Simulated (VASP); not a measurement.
The system is CuCl.

```xyz
2
Lattice="0.0000 2.6788 2.6788 2.6788 0.0000 2.6788 2.6788 2.6788 0.0000" Properties=species:S:1:pos:R:3 pbc="T T T"
Cu    0.0000    0.0000    0.0000
Cl    1.3394    1.3394    1.3394
```

Base run:

```yaml
Program: VASP 6.6.1
Functional: PBE
Potentials_or_basis: VASP PAW PBE potentials, release 64 (Cu, Cl)
Cutoff: 600 eV
k_mesh: 6 × 6 × 6
Occupations: gaussian, width 0.01 eV
Spin: no spin polarisation
```

Its results: band gap on the k mesh 0.60 eV; pressure 2.1 GPa.

**Question.** After a change of settings the same cell gave: band gap on the k mesh 0.60 eV; pressure 2.8 GPa. Which change was it?
A. functional from PBE to PBE-based screened hybrid with 50 % exact exchange; cutoff from 600 eV to 520 eV; k mesh from 6 × 6 × 6 to 4 × 4 × 4
B. functional from PBE to HSE06; cutoff from 600 eV to 520 eV; k mesh from 6 × 6 × 6 to 4 × 4 × 4
C. k mesh from 6 × 6 × 6 to 3 × 3 × 3
D. functional from PBE to PBE-based global hybrid with 40 % exact exchange; cutoff from 600 eV to 520 eV; k mesh from 6 × 6 × 6 to 4 × 4 × 4

**Answer.** C.

Caveats: some runs use coarse meshes; semilocal functionals underestimate gaps, and a narrow one can read as zero.

Cost: 10 timed runs behind this (inputs of 2 atoms) needed 4.6 s to 5.9 min of wall time each (median 11 s), on one MPI rank of Intel Xeon Platinum 8488C (Sapphire Rapids). Among them: PBE single point (7 runs), 4.6 to 12 s each; HSE06 single point, 4 min. The times give a sense of scale, and aren't a controlled comparison. The hosts were shared, so the times are rough.
